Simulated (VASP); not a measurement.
Set up this calculation in VASP 6.6.1, as the native input.

```
Task                   : single point
Functional             : PBEsol
Potentials or basis    : VASP PAW PBE potentials, release 64 (B, Al, Ga_d, As, In_d)
Cutoff                 : 520 eV
k mesh                 : 3 × 3 × 3
Occupations            : gaussian, width 0.1 eV
Spin                   : no spin polarisation
Dipole correction      : no
Further INCAR settings : LREAL = Auto; ALGO = Normal; EDIFF = 1e-06; NBANDS = 66; ISYM = 0
```

The structure of AlInGaBAs4 lies in POSCAR:

```
AlInGaBAs4
1.0
   -5.5176802203      5.6389856656      0.0019789530
   -5.5207250777     -0.0023969917      5.5206139496
   -0.0001591114      5.6408382780      5.5194074818
B Al Ga As In
2 2 2 8 2
Direct
    0.4961281331      0.0039438600      0.9974121909
    0.9966742400      0.0039511607      0.4970113618
    0.0005547602      0.4980521339      0.0021119855
    0.5001782069      0.0012660746      0.5017844429
    0.4989629199      0.5032779415      0.9964988908
    0.9977144097      0.5025327655      0.4987747158
    0.8810081504      0.8845468589      0.3997445999
    0.3508341220      0.9090836945      0.3522659034
    0.8973675999      0.3367402603      0.3827160619
    0.8504218468      0.8887858125      0.8518925177
    0.3690547861      0.3719726878      0.3678722118
    0.3974915989      0.8852326503      0.8824046271
    0.8703210531      0.3894916678      0.8700694363
    0.3813593690      0.3367451627      0.8985436574
    0.9982972239      0.9956108429      0.0009516152
    0.4980583842      0.5050888648      0.4994937468
```

These files were run (other wordings do the same):

INCAR

```
SYSTEM = AlInGaBAs4
ALGO = Normal
EDIFF = 1E-6
ENCUT = 520
GGA = PS
ISIF = 2
ISMEAR = 0
ISYM = 0
LASPH = .TRUE.
LCHARG = .FALSE.
LREAL = Auto
LWAVE = .FALSE.
NBANDS = 66
NELM = 60
PREC = Accurate
SIGMA = 0.1
```

KPOINTS

```
k-points
0
G
  3 3 3
  0 0 0
```

Potentials or basis: VASP PAW PBE potentials, release 64 (B, Al, Ga_d, As, In_d).

Launch:

```bash
$ cat potpaw_PBE.64/B/POTCAR potpaw_PBE.64/Al/POTCAR potpaw_PBE.64/Ga_d/POTCAR potpaw_PBE.64/As/POTCAR potpaw_PBE.64/In_d/POTCAR > POTCAR
$ mpirun -np 1 vasp_std > vasp.out
```

It gave:

```yaml
Pressure: 0.2 GPa
Largest_force: 0.046 eV/Å
Band_gap_on_the_k_mesh: 0.14 eV
```

Caveat: semilocal functionals underestimate gaps, and a narrow one can read as zero; the PAW data sets were made with another functional, which shifts forces and pressure a little; spin-orbit coupling is left out, which moves the levels of the heavy elements.

It took 14 min on 1 thread of AMD EPYC 7R13 Processor (Zen 3) (shared host), peak memory 0.59 GiB.
